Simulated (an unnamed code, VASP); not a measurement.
# Si5N: VASP beside the unnamed code

File INCAR:

```
SYSTEM = Si5N
PREC = Accurate ; ENCUT = 600
EDIFF = 1E-7 ; ISMEAR = 0
SIGMA = 0.1 ; LREAL = .False.
LASPH = .True. ; NELM = 80
ALGO = Normal ; ISIF = 3
LWAVE = .False. ; LCHARG = .False.
GGA = PE ; IBRION = 2
NSW = 100 ; EDIFFG = -0.01
```

File KPOINTS:

```
regular mesh
0
Gamma
  10 10 4
  0 0 0
```

File POSCAR:

```
Si5N
1.0
    3.3862096575     -1.8313242309      0.0000000000
    3.3862096575      1.8313242309      0.0000000000
   -1.6977156686      0.0000000000      8.6007438729
Si N
5 1
Direct
    0.3689083998      0.3689083998      0.6916901593
    0.2984434318      0.2984434318      0.4158690344
    0.6016067854      0.6016067854      0.3213560008
    0.5674368917      0.5674368917      0.0459732797
    0.0653303282      0.0653303282      0.7833032894
    0.0980481514      0.0980481514      0.9918082365
```

Input for the unnamed code:

```yaml
crystal:
  lattice:
    - [3.3862096575, -1.8313242309, 0.0]
    - [3.3862096575, 1.8313242309, 0.0]
    - [-1.6977156686, 0.0, 8.6007438729]
  atoms:
    - { symbol: Si, position: [0.3689083998, 0.3689083998, 0.6916901593] }
    - { symbol: Si, position: [0.2984434318, 0.2984434318, 0.4158690344] }
    - { symbol: Si, position: [0.6016067854, 0.6016067854, 0.3213560008] }
    - { symbol: Si, position: [0.5674368917, 0.5674368917, 0.0459732797] }
    - { symbol: Si, position: [0.0653303282, 0.0653303282, 0.7833032894] }
    - { symbol: "N", position: [0.0980481514, 0.0980481514, 0.9918082365] }
basis:
  ecutwfc: 420
kpoints:
  mp_grid: { grid: [10, 10, 4] }
hamiltonian:
  xc: pbe
scf:
  occupations: { method: gaussian, width: 0.1 }
output:
  forces: true
  stress: true
  eigenvalues: true
relax:
  adjacent_minimum: "off"
  f_tol: 0.01
  max_steps: 80
  cell: { stress_tol: 0.05 }
```

Change from the starting cell: the structure that the rattled cell fell into.

Alike in both runs: task relaxation of cell and atoms; functional PBE; k mesh 10 × 10 × 4; occupations gaussian, width 0.1 eV; no spin polarisation.

|  | VASP | unnamed code |
| --- | --- | --- |
| version | VASP 6.6.1 | unnamed code |
| potentials or method | VASP PAW PBE potentials, release 64 (Si, N) | scalar-relativistic, plane waves, PAW |
| plane-wave cutoff (eV) | 600 | 420 |
| valence electrons in the cell | 25 | 25 |

The unnamed code gave:

| Quantity | Value |
| --- | --- |
| gap on the k mesh at the Fermi level, each at its own relaxed structure (eV) | none |
| relaxed volume (Å³/atom) | 17.61 |
| relaxed length of the cell vector where the two differ most in proportion (Å) | 3.847 |

Q: What did VASP give for the same quantities?

A: gap on the k mesh at the Fermi level, each at its own relaxed structure (eV): none; relaxed volume (Å³/atom): 17.58; relaxed length of the cell vector where the two differ most in proportion (Å): 3.845.

A gap of «none» marks a metal or a gap that the smearing closes.

How long it took:

|  | VASP | unnamed code |
| --- | --- | --- |
| wall time | not given | 83 s |
| run on | 1 core | 1 thread |
| processor | Intel Xeon Platinum 8259CL (Skylake/Cascade Lake) | AMD EPYC 9R45 (Zen 5) |
| launch command | `mpirun -np 1 vasp_std > vasp.out` | `dft run input.yaml --threads 1 --pin off --max-ram 2560MiB --backend cpu --events-out ev --progress --plain --runs-dir out` |

Each run was timed once on a host shared with other jobs, which can slow it. The unnamed code's time covers its whole relaxation, of 9 steps. The unnamed code was a development build.
